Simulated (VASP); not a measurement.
# ZnSe: single point with PBE+D3(BJ)

ZnSe, a slab with vacuum:

```
CELL_PARAMETERS angstrom
4.20300 0.00000 0.00000
-2.10150 3.63990 0.00000
0.00000 0.00000 28.00000
ATOMIC_POSITIONS crystal
Zn 0.33333 0.66667 0.50766
Se 0.66667 0.33333 0.49234
```

```
Program             : VASP 6.6.1
Task                : single point
Functional          : PBE
Dispersion          : D3(BJ)
Potentials or basis : VASP PAW PBE potentials, release 64 (Zn, Se)
Cutoff              : 400 eV
k mesh              : 9 × 9 × 1
Occupations         : gaussian, width 0.02 eV
Spin                : no spin polarisation
```

```json
{
  "Largest force": "0.301 eV/Å",
  "Band gap on the k mesh": "1.59 eV",
  "Dispersion energy per atom": "-0.125 eV"
}
```

Forces in eV/Å, atoms in the order of the input:
```
Zn   0.000  0.000 -0.301
Se   0.000  0.000  0.301
```

Levels at points of the mesh, in eV from the valence-band top:
```
           k point  band 6  band 7  band 8  band 9  band 10  band 11  band 12  band 13
(0.00, 0.00, 0.00)   -5.72   -1.33    0.00    0.00     1.59     4.72     5.67     5.96
```

It took 3 min on 1 thread of Intel Xeon 8259CL (shared host), peak memory 0.4 GiB.
